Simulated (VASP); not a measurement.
# Ga15CuHN16 (a cell with a defect) in VASP: single point with PBE

Aim: the single point of Ga15CuHN16 (a cell with a defect) with PBE.

Everything below comes from runs of VASP 6.6.1. Logs are shortened: lines on timing, memory, paths and dates and some standing lists are left out, and cuts for length are marked.

### 1 The cell of the first run

The cell holds a defect, 33 atoms: a = 6.437 Å, b = 6.437 Å, c = 10.487 Å, α = 90.00°, β = 90.00°, γ = 120.00°.

### 2 Single point, PBE, collinear spin

INCAR reads:

```
SYSTEM = Ga15CuHN16
ALGO     = Normal         ! electronic algorithm
EDIFF    = 1E-6           ! SCF threshold, eV
ENCUT    = 520            ! plane-wave cutoff, eV
GGA      = PE             ! functional
ISIF     = 2              ! what is computed and relaxed
ISMEAR   = 0              ! smearing method
ISPIN    = 2              ! spin polarisation
LASPH    = .TRUE.         ! aspherical terms in the spheres
LCHARG   = .TRUE.         ! write CHGCAR
LELF     = .TRUE.         ! ELF
LMAXMIX  = 4              ! l up to which the mixer works
LORBIT   = 11             ! projections on sites
LREAL    = Auto         
LVHAR    = .TRUE.       
LWAVE    = .FALSE.        ! write WAVECAR
MAGMOM   = 0 0 0 0 0 0 0 0 0 0 0 0 0 0 0 0.01 0.01 0.01 0 0 0 0 0 0.18 0 0 0.1 0.06 0.01 0.01 0 0.5 0 ! initial moments
NBANDS   = 170            ! bands
NELM     = 150            ! most SCF steps
NUPDOWN  = 1.0            ! fixed moment
PREC     = Accurate       ! precision mode
SIGMA    = 0.01           ! smearing width, eV
```

KPOINTS reads:

```
Automatic mesh
0
Gamma
  1 1 1
  0.25 0.25 0.25
```

POSCAR reads:

```
Ga15CuHN16
1.0
    6.4372426918      0.0000000000      0.0000000000
   -3.2186213459      5.5748157015      0.0000000000
    0.0000000000      0.0000000000     10.4870679887
Ga N Cu H
15 16 1 1
Direct
    0.3457928002      0.1731303235      0.2413543026
    0.1659906239      0.3462834559      0.5055211062
    0.3362667397      0.1613626536      0.7496188609
    0.1682393314      0.3348983046      0.9998144358
    0.3372825626      0.6690041630      0.2489915959
    0.1626326344      0.8192512504      0.5051134615
    0.3385649289      0.6637784392      0.7522481046
    0.1683188639      0.8339837684      0.9988024501
    0.8372480605      0.1719797582      0.2520415932
    0.8359991488      0.1602482410      0.7515532308
    0.6698389339      0.3344567654      0.9976568413
    0.8379485376      0.6720781834      0.2479044733
    0.6671031151      0.8392083031      0.5008398782
    0.8329190637      0.6581228987      0.7505478627
    0.6688685042      0.8354422920      1.0007921676
    0.2736776110      0.1371722036      0.4267114895
    0.1710131965      0.3367296331      0.1880467873
    0.3349590198      0.1674341674      0.9390196384
    0.1707803593      0.3310239996      0.6911261343
    0.3362112521      0.6702497672      0.4383717698
    0.1722261953      0.8360546924      0.1864823464
    0.3363136698      0.6677535132      0.9392691502
    0.1674528351      0.8268957080      0.6911725704
    0.8335314613      0.1717952230      0.4413893547
    0.6758072540      0.3395981432      0.1864517314
    0.8365860591      0.1665660504      0.9395909566
    0.6670009851      0.3214315575      0.6942879635
    0.8368370029      0.6831589635      0.4322878283
    0.6700177006      0.8386053026      0.1886510793
    0.8351128581      0.6679008589      0.9390067734
    0.6696496331      0.8283834791      0.6893037523
    0.7098528917      0.3716914807      0.5109053467
    0.0939719406      0.0414001280      0.3953157019
```

Potentials or basis: VASP PAW PBE potentials, release 64 (Ga_d, N, Cu, H).

The run is started by

```sh
> cat potpaw_PBE.64/Ga_d/POTCAR potpaw_PBE.64/N/POTCAR potpaw_PBE.64/Cu/POTCAR potpaw_PBE.64/H/POTCAR > POTCAR
> mpirun -np 1 vasp_std > vasp.out
```

OUTCAR:

```text
SYSTEM = Ga15CuHN16
   EDIFF = 1E-6
   ENCUT = 520
   GGA = PE
   ISIF = 2
   ISMEAR = 0
   ISPIN = 2
   LASPH = .TRUE.
   LORBIT = 11
   LREAL = Auto
   NELM = 150
   NUPDOWN = 1.0
   PREC = Accurate

 ion  position               nearest neighbor table
   1  0.346  0.173  0.241-  25 1.93  21 1.97  17 1.97  16 1.98
   2  0.166  0.346  0.506-  20 1.94  19 1.95  24 1.97  16 1.98
   3  0.336  0.161  0.750-  27 1.93  23 1.96  19 1.97  18 1.99
   4  0.168  0.335  1.000-  26 1.95  22 1.96  18 1.97  17 1.97
   5  0.337  0.669  0.249-  17 1.96  29 1.96  21 1.96  20 1.99
   6  0.163  0.819  0.505-  20 1.93  23 1.95  28 1.98  16 1.98
[... 23 lines left out ...]
  30  0.835  0.668  0.939-  11 1.96   8 1.96  15 1.97  14 1.98
  31  0.670  0.828  0.689-   7 1.96  10 1.96  14 1.97  13 1.98
  32  0.710  0.372  0.511-  28 1.93  27 1.95  24 1.96
  33  0.094  0.041  0.395-  16 1.06

  LATTYP: Found a hexagonal cell.
 ALAT       =     6.4372426918
 C/A-ratio  =     1.6291242215

  Lattice vectors:

 A1 = (   6.4372426918,   0.0000000000,   0.0000000000)
 A2 = (  -3.2186213459,   5.5748157015,   0.0000000000)
 A3 = (   0.0000000000,   0.0000000000,  10.4870679887)

Analysis of symmetry for initial positions (statically):
=====================================================================
 Subroutine PRICEL returns:
 Original cell was already a primitive cell.

 Routine SETGRP: Setting up the symmetry group for a
 hexagonal supercell.

 Subroutine GETGRP returns: Found  1 space group operations
 (whereof  1 operations were pure point group operations)
 out of a pool of 24 trial point group operations.

The static configuration has the point symmetry C_1 .

Analysis of symmetry for dynamics (positions and initial velocities):
=====================================================================
 Subroutine PRICEL returns:
 Original cell was already a primitive cell.

 Routine SETGRP: Setting up the symmetry group for a
 hexagonal supercell.

 Subroutine GETGRP returns: Found  1 space group operations
 (whereof  1 operations were pure point group operations)
 out of a pool of 24 trial point group operations.

The dynamic configuration has the point symmetry C_1 .

Analysis of structural, dynamic, and magnetic symmetry:
=====================================================================
 Subroutine PRICEL returns:
 Original cell was already a primitive cell.

 Routine SETGRP: Setting up the symmetry group for a
 hexagonal supercell.

 Subroutine GETGRP returns: Found  1 space group operations
 (whereof  1 operations were pure point group operations)
 out of a pool of 24 trial point group operations.

The overall configuration has the point symmetry C_1 .

 Subroutine INISYM returns: Found  1 space group operations
 (whereof  1 operations are pure point group operations),
 and found     1 'primitive' translations

----------------------------------------------------------------------------------------

                                     Primitive cell

  volume of cell :     376.3436

  direct lattice vectors                    reciprocal lattice vectors
     6.437242692  0.000000000  0.000000000     0.155346015  0.089689064  0.000000000
    -3.218621346  5.574815702  0.000000000     0.000000000  0.179378127  0.000000000
     0.000000000  0.000000000 10.487067989     0.000000000  0.000000000  0.095355537

  length of vectors
     6.437242692  6.437242692 10.487067989     0.179378127  0.179378127  0.095355537

  position of ions in fractional coordinates (direct lattice)
     0.345792800  0.173130323  0.241354303
     0.165990624  0.346283456  0.505521106
     0.336266740  0.161362654  0.749618861
     0.168239331  0.334898305  0.999814436
     0.337282563  0.669004163  0.248991596
     0.162632634  0.819251250  0.505113462
[... 25 lines left out ...]
     0.709852892  0.371691481  0.510905347
     0.093971941  0.041400128  0.395315702

  ion indices of the primitive-cell ions
   primitive index   ion index
                 1           1
[... 60 lines left out ...]
            Coordinates               Weight
  0.250000  0.250000  0.250000      2.000000
 -0.250000  0.500000  0.250000      2.000000
  0.500000  0.250000  0.250000      2.000000
 -0.250000 -0.250000  0.250000      2.000000
  0.250000  0.500000  0.250000      2.000000
  0.500000 -0.250000  0.250000      2.000000
   k-points           NKPTS =      6   k-points in BZ     NKDIM =      6   number of bands    NBANDS=    170
   number of dos      NEDOS =    301   number of ions     NIONS =     33
   total plane-waves  NPLWV = 184320
   dimension x,y,z NGX =    48 NGY =   48 NGZ =   80
   dimension x,y,z NGXF=    96 NGYF=   96 NGZF=  160
   ions per type =              15  16   1   1
   NGX,Y,Z   is equivalent  to a cutoff of  12.40, 12.40, 12.68 a.u.
   NGXF,Y,Z  is equivalent  to a cutoff of  24.79, 24.79, 25.36 a.u.
 SYSTEM =  Ga15CuHN16
   PREC   = accura    normal or accurate (medium, high low for compatibility)
   ISTART =      0    job   : 0-new  1-cont  2-samecut
   ICHARG =      2    charge: 1-file 2-atom 10-const
   ISPIN  =      2    spin polarized calculation?
   LNONCOLLINEAR =      F non collinear calculations
   LSORBIT =      F    spin-orbit coupling
   LASPH  =      T    aspherical Exc in radial PAW
   ENCUT  =  520.0 eV  38.22 Ry    6.18 a.u.  11.97 11.97 19.50*2*pi/ulx,y,z
   NELM   =    150;   NELMIN=  2; NELMDL= -5     # of ELM steps
   EDIFF  = 0.1E-05   stopping-criterion for ELM
   LREAL  =      T    real-space projection
   EDIFFG = 0.1E-04   stopping-criterion for IOM
   NSW    =      0    number of steps for IOM
[... 5 lines left out ...]
   TEBEG  =    0.0;   TEEND  =   0.0 temperature during run
   PSTRESS=    0.0 pullay stress
   NELECT =     287.0000    total number of electrons
   NUPDOWN=       1.0000    fix difference up-down
   EMIN   =  10.00;   EMAX   =-10.00  energy-range for DOS
   EFERMI =   0.00;   METHOD = LEGACY
   ISMEAR =     0;   SIGMA  =   0.01  broadening in eV -4-tet -1-fermi 0-gaus
   EFERMI_NEDOS =   21; number of points for ismear=-14 and -15
   IALGO  =     38    algorithm
   IMIX   =      4    mixing-type and parameters
     AMIX     =   0.40;   BMIX     =  1.00
     AMIX_MAG =   1.60;   BMIX_MAG =  1.00
  volume/ion in A,a.u.               =      11.40        76.96
  Fermi-wavevector in a.u.,A,eV,Ry     =   1.495687  2.826438 30.437304  2.237079
  Thomas-Fermi vector in A             =   2.607800
   LORBIT       =     11    0 simple, 1 ext, 2 COOP (PROOUT), +10 PAW based schemes
   GGA     = PE    functional components
   LHFCALC =     F    Hartree Fock is set to
   AEXX    =    0.0000 exact exchange contribution
   IVDW    =     0    specifies the selected vdW correction
   LEPSILON=     F    determine dielectric tensor
   LRPA    =     F    only Hartree local field effects (RPA)
 spin polarized calculation
 Gauss-broadening in eV      SIGMA  =   0.01
  energy-cutoff  :      520.00
  volume of cell :      376.34
 maximum number of plane-waves:     10144
   NGX = 23   NGY = 23   NGZ = 39

 number of electron     286.9999964 magnetization       1.0000046

 Free energy of the ion-electron system (eV)
  ---------------------------------------------------
  ext. energy  EPLUGINS =         0.00000000
  ---------------------------------------------------
  free energy    TOTEN  =      -198.69997492 eV

  energy without entropy =     -198.69997492  energy(sigma->0) =     -198.69997492

 E-fermi :   5.4464     XC(G=0): -11.5288

 val. band max:        5.3709680840   @ k =   0.5000   0.2500   0.2500
 cond. band min:       5.5951853488   @ k =  -0.2500   0.5000   0.2500
 fundamental gap:      0.2242172647
 Fermi energy:         5.2698466899

 spin component 1

 k-point     1 :       0.2500    0.2500    0.2500
  band No.  band energies     occupation
      1     -11.2035      1.00000
      2     -10.4156      1.00000
      3     -10.2533      1.00000
      4     -10.1856      1.00000
      5     -10.1269      1.00000
      6     -10.0687      1.00000
[... 937 lines left out ...]
    154      10.8052      0.00000
    155      10.8520      0.00000
 Fermi energy:         5.4464022002

 spin component 2

 k-point     1 :       0.2500    0.2500    0.2500
  band No.  band energies     occupation
      1     -11.1855      1.00000
      2     -10.4054      1.00000
      3     -10.2486      1.00000
      4     -10.1778      1.00000
      5     -10.1191      1.00000
      6     -10.0548      1.00000
[... 937 lines left out ...]
    154      10.8316      0.00000
    155      10.8783      0.00000
 [bands above 155 left out]

------------------------ aborting loop because EDIFF is reached ----------------------------------------

  FORCE on cell =-STRESS in cart. coord.  units (eV):
  Direction    XX          YY          ZZ          XY          YZ          ZX
  --------------------------------------------------------------------------------------
  -------------------------------------------------------------------------------------
  Total        0.7072567      2.6371262      8.1894400     -1.1230762     -2.1216280      0.8704300
  in kB        3.0109475     11.2268266     34.8642485     -4.7811824     -9.0322373      3.7056123
  external PRESSURE =      16.3673409 kB  Pullay stress =       0.0000000 kB

 VOLUME and BASIS-vectors are now :
 -----------------------------------------------------------------------------
  energy-cutoff  :      520.00
  volume of cell :      376.34
      direct lattice vectors                 reciprocal lattice vectors
     6.437242692  0.000000000  0.000000000     0.155346015  0.089689064  0.000000000
    -3.218621346  5.574815702  0.000000000     0.000000000  0.179378127  0.000000000
     0.000000000  0.000000000 10.487067989     0.000000000  0.000000000  0.095355537

 POSITION                                       TOTAL-FORCE (eV/Angst)
 -----------------------------------------------------------------------------------
      1.66871      0.96517      2.53110        -0.033480      0.019096      0.002621
     -0.04603      1.93047      5.30143        -0.003716     -0.027415     -0.049379
      1.64527      0.89957      7.86130        -0.098152      0.010366     -0.004087
      0.00509      1.86700     10.48512         0.058170     -0.014541      0.017555
      0.01790      3.72957      2.61119        -0.063594      0.032939      0.040775
     -1.58995      4.56717      5.29716         0.018051     -0.047052     -0.039528
[... 25 lines left out ...]
      3.37316      2.07211      5.35790         0.058077     -0.070453     -0.107519
      0.47167      0.23080      4.14570         0.057031      0.127252      0.037437
 -----------------------------------------------------------------------------------
    total drift:                               -0.009249      0.008136      0.006166

  FREE ENERGIE OF THE ION-ELECTRON SYSTEM (eV)
  ---------------------------------------------------
  free  energy   TOTEN  =      -198.6999749238 eV

  energy  without entropy=     -198.6999749238  energy(sigma->0) =     -198.69997492

 total charge

# of ion       s       p       d       tot
------------------------------------------
    1        0.796   0.866  10.168  11.831
    2        0.795   0.875  10.172  11.841
    3        0.793   0.867  10.165  11.826
    4        0.793   0.867  10.164  11.825
    5        0.791   0.859  10.161  11.811
    6        0.795   0.875  10.174  11.845
[... 25 lines left out ...]
   32        0.443   0.425   9.114   9.983
   33        0.610   0.090   0.000   0.700
--------------------------------------------------
tot         32.735  53.292 161.598 247.625

 magnetization (x)

# of ion       s       p       d       tot
------------------------------------------
    1       -0.000   0.000   0.000   0.000
    2       -0.001  -0.002   0.002  -0.001
    3       -0.001   0.000   0.003   0.002
    4       -0.000   0.001   0.001   0.001
    5       -0.000  -0.000   0.000  -0.000
    6       -0.000  -0.001   0.001  -0.000
[... 25 lines left out ...]
   32       -0.001   0.035   0.449   0.483
   33       -0.000   0.000   0.000   0.000
--------------------------------------------------
tot          0.012   0.371   0.473   0.856
```

Run time: 26 min. Hardware: 1 thread of Intel Xeon Platinum 8488C (Sapphire Rapids), shared host; peak memory 0.89 GiB.

What came out:

- Free energy: -198.7000 eV
- Pressure: 1.6 GPa
- Largest force: 0.277 eV/Å
- Net moment: 1.00 μB per cell
- Site moments: Ga +0.00, -0.00, +0.01 (each value once); N +0.01, -0.00, +0.00, +0.14, +0.11, +0.04 (each value once); Cu +0.48; H +0.00 μB
- Valence electrons inside the program's atomic spheres: Ga 11.83, 11.84, 11.82, 11.81, 11.85, 11.79 (each value once); N 3.80, 3.72, 3.71, 3.73, 3.69, 3.70 (each value once); Cu 9.98; H 0.70

Forces on the atoms (eV/Å):
```
Ga  -0.033  0.019  0.003
Ga  -0.004 -0.027 -0.049
Ga  -0.098  0.010 -0.004
Ga   0.058 -0.015  0.018
Ga  -0.064  0.033  0.041
Ga   0.018 -0.047 -0.040
Ga  -0.041  0.040 -0.001
Ga   0.074 -0.029  0.027
Ga  -0.064  0.038  0.067
Ga   0.001  0.011 -0.016
Ga   0.041 -0.034  0.028
Ga  -0.017  0.016  0.005
Ga   0.098 -0.007 -0.068
Ga  -0.069  0.079 -0.036
Ga   0.038 -0.033  0.003
N   -0.100  0.103 -0.010
N   -0.008 -0.011 -0.024
N    0.016 -0.003 -0.013
N   -0.007 -0.014  0.030
N    0.000 -0.046 -0.033
N   -0.003  0.004 -0.049
N    0.000 -0.004  0.006
N    0.020 -0.004 -0.012
N   -0.019 -0.123 -0.065
N   -0.017 -0.001 -0.005
N   -0.007  0.003 -0.012
N    0.049  0.063  0.005
N    0.015 -0.048  0.272
N    0.013  0.006 -0.034
N   -0.012 -0.020 -0.004
N    0.007 -0.015  0.040
Cu   0.058 -0.070 -0.108
H    0.057  0.127  0.037
```

Caveat: the k points lie up to 0.56 Å⁻¹ apart; the total moment is fixed, so each spin has its own Fermi level and the state may be an excited one.
